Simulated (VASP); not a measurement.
A run of VASP 6.6.1:

INCAR

```
SYSTEM = CaO
PREC = Accurate
ENCUT = 520
EDIFF = 1E-7
ISMEAR = 0
SIGMA = 0.05
LREAL = .False.
LASPH = .True.
NELM = 80
ALGO = Normal
ISIF = 2
LWAVE = .False.
LCHARG = .True.
GGA = PE
LELF = .True.
LVHAR = .True.
NBANDS = 24
```

Contents of KPOINTS:

```
Automatic mesh
0
Gamma
  9 9 6
  0 0 0
```

Contents of POSCAR:

```
CaO
1.0
    3.9320961871      0.0000000000      0.0000000000
   -1.9660480935      3.4052951882      0.0000000000
    0.0000000000      0.0000000000      4.8566126101
Ca O
2 2
Direct
    0.3333333333      0.6666666667      0.7500000000
    0.6666666667      0.3333333333      0.2500000000
    0.3333333333      0.6666666667      0.2500000000
    0.6666666667      0.3333333333      0.7500000000
```

Potentials or basis: VASP PAW PBE potentials, release 64 (Ca_sv, O).

Run with:

```sh
$ cat potpaw_PBE.64/Ca_sv/POTCAR potpaw_PBE.64/O/POTCAR > POTCAR
$ mpirun -np 1 vasp_std > vasp.out
```

Hardware: 1 thread of Intel(R) Xeon(R) 6975P-C (Granite Rapids), on a shared host.

Q: Estimate the wall time of this run.

A: Wall time 35 s on 1 thread of Intel(R) Xeon(R) 6975P-C (Granite Rapids), with other jobs on the host, peak memory 0.21 GiB. Counts: scf iterations 16, k points 48.
